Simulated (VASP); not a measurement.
# Mg (P-1) in VASP: notebook

Mg is run at these levels: LDA; tasks: single point.

All numbers are computed with VASP 6.6.1; they aren't measurements. Logs are shortened: lines on timing, memory, paths and dates and some standing lists are left out, and cuts for length are marked.

## Step 1: The cell of the first run

The typed cell holds 2 atoms: a = 3.210 Å, b = 3.237 Å, c = 5.211 Å, α = 90.41°, β = 91.14°, γ = 120.85°.

## Step 2: Single point, LDA (equal xy, yz and zx shear strains of -2 %)

The input, INCAR:

```
SYSTEM = Mg
ALGO = Normal
EDIFF = 1E-7
ENCUT = 520
ISIF = 2
ISMEAR = -1
LASPH = .TRUE.
LCHARG = .TRUE.
LELF = .TRUE.
LREAL = .FALSE.
LVHAR = .TRUE.
LWAVE = .FALSE.
NBANDS = 9
NELM = 100
PREC = Accurate
SIGMA = 0.05
```

The input, KPOINTS:

```
k-points
0
G
  12 12 7
  0 0 0
```

The input, POSCAR:

```
Mg
1.0
    3.2092715325     -0.0320927153     -0.0320927153
   -1.6324288730      2.7953570325     -0.0117467491
   -0.0521033000     -0.0521033000      5.2103300000
Mg
2
Direct
    0.3333333333      0.6666666667      0.2500000000
    0.6666666667      0.3333333333      0.7500000000
```

Potentials or basis: VASP PAW LDA potentials, release 64 (Mg).

Run with:

```
$ cat potpaw_LDA.64/Mg/POTCAR > POTCAR
$ mpirun -np 1 vasp_std > vasp.out
```

OUTCAR:

```text
SYSTEM = Mg
   EDIFF = 1E-7
   ENCUT = 520
   ISIF = 2
   ISMEAR = -1
   LASPH = .TRUE.
   LREAL = .FALSE.
   NELM = 100
   PREC = Accurate

 ion  position               nearest neighbor table
   1  0.333  0.667  0.250-   2 3.15   2 3.17   2 3.20   2 3.22   2 3.23   2 3.23
   2  0.667  0.333  0.750-   1 3.15   1 3.17   1 3.20   1 3.22   1 3.23   1 3.23

  LATTYP: Found a triclinic cell.
 ALAT       =     3.1818209186
 B/A-ratio  =     1.0087281861
 C/A-ratio  =     1.6376946221
 COS(alpha) =     0.0198960208
 COS(beta)  =     0.0274156886
 COS(gamma) =     0.4869832429

  Lattice vectors:

 A1 = (   1.5768426595,   2.7632643172,  -0.0438394644)
 A2 = (   3.2092715325,  -0.0320927153,  -0.0320927153)
 A3 = (   0.0521033000,   0.0521033000,  -5.2103300000)

Analysis of symmetry for initial positions (statically):
=====================================================================
 Subroutine PRICEL returns:
 Original cell was already a primitive cell.

 Routine SETGRP: Setting up the symmetry group for a
 triclinic supercell.

 Subroutine GETGRP returns: Found  2 space group operations
 (whereof  2 operations were pure point group operations)
 out of a pool of  2 trial point group operations.

The static configuration has the point symmetry S_2 .

Analysis of symmetry for dynamics (positions and initial velocities):
=====================================================================
 Subroutine PRICEL returns:
 Original cell was already a primitive cell.

 Routine SETGRP: Setting up the symmetry group for a
 triclinic supercell.

 Subroutine GETGRP returns: Found  2 space group operations
 (whereof  2 operations were pure point group operations)
 out of a pool of  2 trial point group operations.

The dynamic configuration has the point symmetry S_2 .

 Subroutine INISYM returns: Found  2 space group operations
 (whereof  2 operations are pure point group operations),
 and found     1 'primitive' translations

----------------------------------------------------------------------------------------

                                     Primitive cell

  volume of cell :      46.4598

  direct lattice vectors                    reciprocal lattice vectors
     3.209271532 -0.032092715 -0.032092715     0.313477701  0.183085156  0.004965629
    -1.632428873  2.795357033 -0.011746749     0.003635092  0.359874148  0.003635092
    -0.052103300 -0.052103300  5.210330000     0.001939042  0.001939042  0.191965204

  length of vectors
     3.209592444  3.237125724  5.210851007     0.363060740  0.359910864  0.191984789

  position of ions in fractional coordinates (direct lattice)
     0.333333333  0.666666667  0.250000000
     0.666666667  0.333333333  0.750000000

  ion indices of the primitive-cell ions
   primitive index   ion index
                 1           1
                 2           2

----------------------------------------------------------------------------------------

 KPOINTS: k-points

Automatic generation of k-mesh.
 Grid dimensions read from file:
 generate k-points for:   12   12    7

 Generating k-lattice:

  Cartesian coordinates                     Fractional coordinates (reciprocal lattice)
     0.026123142  0.015257096  0.000413802     0.083333333 -0.000000000  0.000000000
     0.000302924  0.029989512  0.000302924     0.000000000  0.083333333  0.000000000
     0.000277006  0.000277006  0.027423601     0.000000000 -0.000000000  0.142857143

  Length of vectors
     0.030255062  0.029992572  0.027426398

  Shift w.r.t. Gamma in fractional coordinates (k-lattice)
     0.000000000  0.000000000  0.000000000

 Subroutine IBZKPT returns following result:
 ===========================================

 Found    506 irreducible k-points:

 Following reciprocal coordinates:
            Coordinates               Weight
  0.000000  0.000000  0.000000      1.000000
  0.083333  0.000000  0.000000      2.000000
  0.166667  0.000000  0.000000      2.000000
  0.250000 -0.000000 -0.000000      2.000000
  0.333333  0.000000  0.000000      2.000000
  0.416667 -0.000000 -0.000000      2.000000
[... 16 lines left out ...]
  0.250000  0.166667  0.000000      2.000000
  0.333333  0.166667  0.000000      2.000000
 [... further k-points ...]
   k-points           NKPTS =    506   k-points in BZ     NKDIM =    506   number of bands    NBANDS=      9
   number of dos      NEDOS =    301   number of ions     NIONS =      2
   total plane-waves  NPLWV =  23040
   dimension x,y,z NGX =    24 NGY =   24 NGZ =   40
   dimension x,y,z NGXF=    48 NGYF=   48 NGZF=   80
   ions per type =               2
   NGX,Y,Z   is equivalent  to a cutoff of  12.43, 12.33, 12.76 a.u.
   NGXF,Y,Z  is equivalent  to a cutoff of  24.86, 24.65, 25.52 a.u.
 SYSTEM =  Mg
   PREC   = accura    normal or accurate (medium, high low for compatibility)
   ISTART =      0    job   : 0-new  1-cont  2-samecut
   ICHARG =      2    charge: 1-file 2-atom 10-const
   ISPIN  =      1    spin polarized calculation?
   LNONCOLLINEAR =      F non collinear calculations
   LSORBIT =      F    spin-orbit coupling
   LASPH  =      T    aspherical Exc in radial PAW
   ENCUT  =  520.0 eV  38.22 Ry    6.18 a.u.   5.97  6.02  9.69*2*pi/ulx,y,z
   NELM   =    100;   NELMIN=  2; NELMDL= -5     # of ELM steps
   EDIFF  = 0.1E-06   stopping-criterion for ELM
   LREAL  =      F    real-space projection
   EDIFFG = 0.1E-05   stopping-criterion for IOM
   NSW    =      0    number of steps for IOM
   IBRION =     -1    ionic relax: 0-MD 1-quasi-New 2-CG
   NFREE  =      0    steps in history (QN), initial steepest desc. (CG)
   ISIF   =      2    stress and relaxation
   ISYM   =      2    0-nonsym 1-usesym 2-fastsym
   POTIM  = 0.5000    time-step for ionic-motion
   TEBEG  =    0.0;   TEEND  =   0.0 temperature during run
   PSTRESS=    0.0 pullay stress
   NELECT =       4.0000    total number of electrons
   NUPDOWN=      -1.0000    fix difference up-down
   EMIN   =  10.00;   EMAX   =-10.00  energy-range for DOS
   EFERMI =   0.00;   METHOD = LEGACY
   ISMEAR =    -1;   SIGMA  =   0.05  broadening in eV -4-tet -1-fermi 0-gaus
   EFERMI_NEDOS =   21; number of points for ismear=-14 and -15
   IALGO  =     38    algorithm
   IMIX   =      4    mixing-type and parameters
     AMIX     =   0.40;   BMIX     =  1.00
     AMIX_MAG =   1.60;   BMIX_MAG =  1.00
  volume/ion in A,a.u.               =      23.23       156.76
  Fermi-wavevector in a.u.,A,eV,Ry     =   0.722885  1.366054  7.109889  0.522562
  Thomas-Fermi vector in A             =   1.812961
   LORBIT       =      0    0 simple, 1 ext, 2 COOP (PROOUT), +10 PAW based schemes
   GGA     = CA    functional components
   LHFCALC =     F    Hartree Fock is set to
   AEXX    =    0.0000 exact exchange contribution
   IVDW    =     0    specifies the selected vdW correction
   LEPSILON=     F    determine dielectric tensor
   LRPA    =     F    only Hartree local field effects (RPA)
 non-spin polarized calculation
  energy-cutoff  :      520.00
  volume of cell :       46.46
 maximum number of plane-waves:      1269
   NGX = 11   NGY = 13   NGZ = 19

 number of electron       4.0000000 magnetization

 Free energy of the ion-electron system (eV)
  ---------------------------------------------------
  ext. energy  EPLUGINS =         0.00000000
  ---------------------------------------------------
  free energy    TOTEN  =        -3.58768491 eV

  energy without entropy =       -3.57976177  energy(sigma->0) =       -3.58372334

 E-fermi :   2.3618     XC(G=0):  -8.6415

 val. band max:        2.3612237390   @ k =  -0.3333   0.0833   0.0000
 cond. band min:       2.3639314915   @ k =   0.2500   0.0833   0.0000
 fundamental gap:      0.0027077525
 Fermi energy:         2.3617801124

 k-point     1 :       0.0000    0.0000    0.0000
  band No.  band energies     occupation
      1      -4.4601      2.00000
      2       0.7806      2.00000
      3       1.1332      2.00000
      4      13.0152      0.00000
      5      13.0504      0.00000
      6      13.4235      0.00000
      7      13.4565      0.00000
      8      14.2008      0.00000
      9      15.6836      0.00000

 k-point     2 :       0.0833    0.0000    0.0000
  band No.  band energies     occupation
      1      -4.3222      2.00000
      2       0.9008      2.00000
      3       1.2733      2.00000
      4      11.2227      0.00000
      5      11.7835      0.00000
      6      12.7634      0.00000
      7      14.5273      0.00000
      8      14.9615      0.00000
      9      15.7388      0.00000

 k-point     3 :       0.1667    0.0000    0.0000
  band No.  band energies     occupation
      1      -3.9099      2.00000
      2       1.2642      2.00000
      3       1.6866      2.00000
      4       8.6931      0.00000
      5      10.7423      0.00000
      6      11.5812      0.00000
      7      13.1935      0.00000
      8      14.2224      0.00000
      9      15.2523      0.00000

 k-point     4 :       0.2500   -0.0000   -0.0000
  band No.  band energies     occupation
      1      -3.2266      2.00000
      2       1.8743      1.99988
      3       2.3485      1.13187
      4       6.3409      0.00000
      5       9.9311      0.00000
      6      10.3164      0.00000
      7      11.0052      0.00000
      8      12.4180      0.00000
      9      14.4587      0.00000
[... 205 lines left out ...]
 k-point    22 :       0.1667    0.1667   -0.0000
  band No.  band energies     occupation
      1      -2.8191      2.00000
      2       2.2414      1.83492
      3       2.7297      0.00127
      4       6.3658      0.00000
      5       6.7362      0.00000
      6      10.8404      0.00000
      7      11.3313      0.00000
      8      11.8937      0.00000
      9      12.3708      0.00000

 k-point    23 :       0.2500    0.1667    0.0000
  band No.  band energies     occupation
      1      -1.8702      2.00000
      2       3.0829      0.00000
      3       3.4473      0.00000
      4       4.6630      0.00000
      5       5.8617      0.00000
      6       9.0608      0.00000
      7      10.0102      0.00000
      8      10.6532      0.00000
      9      11.4290      0.00000

 k-point    24 :       0.3333    0.1667    0.0000
  band No.  band energies     occupation
      1      -0.6661      2.00000
      2       2.3585      1.03290
      3       4.2197      0.00000
      4       4.6891      0.00000
      5       5.6734      0.00000
      6       7.2495      0.00000
      7       8.3532      0.00000
      8      10.1742      0.00000
      9      11.0135      0.00000

 [... further k-points ...]

------------------------ aborting loop because EDIFF is reached ----------------------------------------

  FORCE on cell =-STRESS in cart. coord.  units (eV):
  Direction    XX          YY          ZZ          XY          YZ          ZX
  --------------------------------------------------------------------------------------
  -------------------------------------------------------------------------------------
  Total       -0.7393592     -0.7445956     -0.9361623      0.0624767      0.0927905      0.0885498
  in kB      -25.4969618    -25.6775427    -32.2837617      2.1545226      3.1999015      3.0536588
  external PRESSURE =     -27.8194221 kB  Pullay stress =       0.0000000 kB

 VOLUME and BASIS-vectors are now :
 -----------------------------------------------------------------------------
  energy-cutoff  :      520.00
  volume of cell :       46.46
      direct lattice vectors                 reciprocal lattice vectors
     3.209271532 -0.032092715 -0.032092715     0.313477701  0.183085156  0.004965629
    -1.632428873  2.795357033 -0.011746749     0.003635092  0.359874148  0.003635092
    -0.052103300 -0.052103300  5.210330000     0.001939042  0.001939042  0.191965204

 POSITION                                       TOTAL-FORCE (eV/Angst)
 -----------------------------------------------------------------------------------
     -0.03155      1.83985      1.28405         0.015642      0.000487      0.002227
      1.55629      0.87131      3.88244        -0.015642     -0.000487     -0.002227
 -----------------------------------------------------------------------------------
    total drift:                                0.000000     -0.000000     -0.000000

  FREE ENERGIE OF THE ION-ELECTRON SYSTEM (eV)
  ---------------------------------------------------
  free  energy   TOTEN  =        -3.5876849135 eV

  energy  without entropy=       -3.5797617704  energy(sigma->0) =       -3.58372334
```

It took 96 s on 1 thread of Intel Xeon Platinum 8259CL at 2.50GHz (Skylake/Cascade Lake), shared host; peak memory 0.3 GiB.

What came out:

- Free energy: -3.5877 eV
- Pressure: -2.8 GPa
- Largest force: 0.016 eV/Å
- Band gap on the k mesh: zero (bands 2 and 3 overlap by 2.29 eV)

Forces on the atoms (eV/Å):
```
Mg   0.016  0.000  0.002
Mg  -0.016  0.000 -0.002
```

Stress tensor (GPa, compression positive):
```
-2.55  0.22  0.31
 0.22 -2.57  0.32
 0.31  0.32 -3.23
```

Caveat: the cell differs from its parent crystal (equal xy, yz and zx shear strains of -2 %).

## Step 3: Single point, LDA (equal xy, yz and zx shear strains of -1 %)

The input, INCAR:

```
SYSTEM = Mg
ALGO = Normal
EDIFF = 1E-6
ENCUT = 520
ISIF = 2
ISMEAR = -1
LASPH = .TRUE.
LCHARG = .FALSE.
LREAL = .FALSE.
LWAVE = .FALSE.
NBANDS = 9
NELM = 100
PREC = Accurate
SIGMA = 0.05
```

KPOINTS is that of step 2.

The input, POSCAR:

```
Mg
1.0
    3.2092715325     -0.0160463577     -0.0160463577
   -1.6185323196      2.7873338536     -0.0058733745
   -0.0260516500     -0.0260516500      5.2103300000
Mg
2
Direct
    0.3333333333      0.6666666667      0.2500000000
    0.6666666667      0.3333333333      0.7500000000
```

Potentials or basis: VASP PAW LDA potentials, release 64 (Mg).

Run with:

```
$ cat potpaw_LDA.64/Mg/POTCAR > POTCAR
$ mpirun -np 1 vasp_std > vasp.out
```

It took 98 s on 1 thread of Intel Xeon Platinum 8259CL at 2.50GHz (Skylake/Cascade Lake), shared host; peak memory 0.3 GiB.

It converged, with:

| Quantity | Value |
| --- | --- |
| Free energy | -3.5894 eV |
| Pressure | -2.8 GPa |
| Largest force | 0.007 eV/Å |
| Band gap on the k mesh | zero (bands 2 and 3 overlap by 2.29 eV) |

Forces on the atoms (eV/Å):
```
Mg   0.007  0.000  0.000
Mg  -0.007  0.000  0.000
```

Stress tensor (GPa, compression positive):
```
-2.56  0.10  0.18
 0.10 -2.55  0.19
 0.18  0.19 -3.35
```

Levels at points of the mesh, in eV from the Fermi level:
| k point | band 1 | band 2 | band 3 | band 4 | band 5 |
| --- | --- | --- | --- | --- | --- |
| (0.00, 0.00, 0.00) | -6.82 | -1.58 | -1.23 | 10.77 | 10.79 |
| (0.50, 0.00, 0.00) | -2.04 | -2.02 | 2.70 | 3.11 | 3.32 |
| (0.00, 0.50, 0.00) | -2.09 | -2.05 | 2.67 | 3.10 | 3.26 |
| (0.50, 0.50, 0.00) | -2.13 | -2.08 | 2.64 | 3.08 | 3.21 |

Caveat: the cell differs from its parent crystal (equal xy, yz and zx shear strains of -1 %).

(Continued in part 2 of 2.)
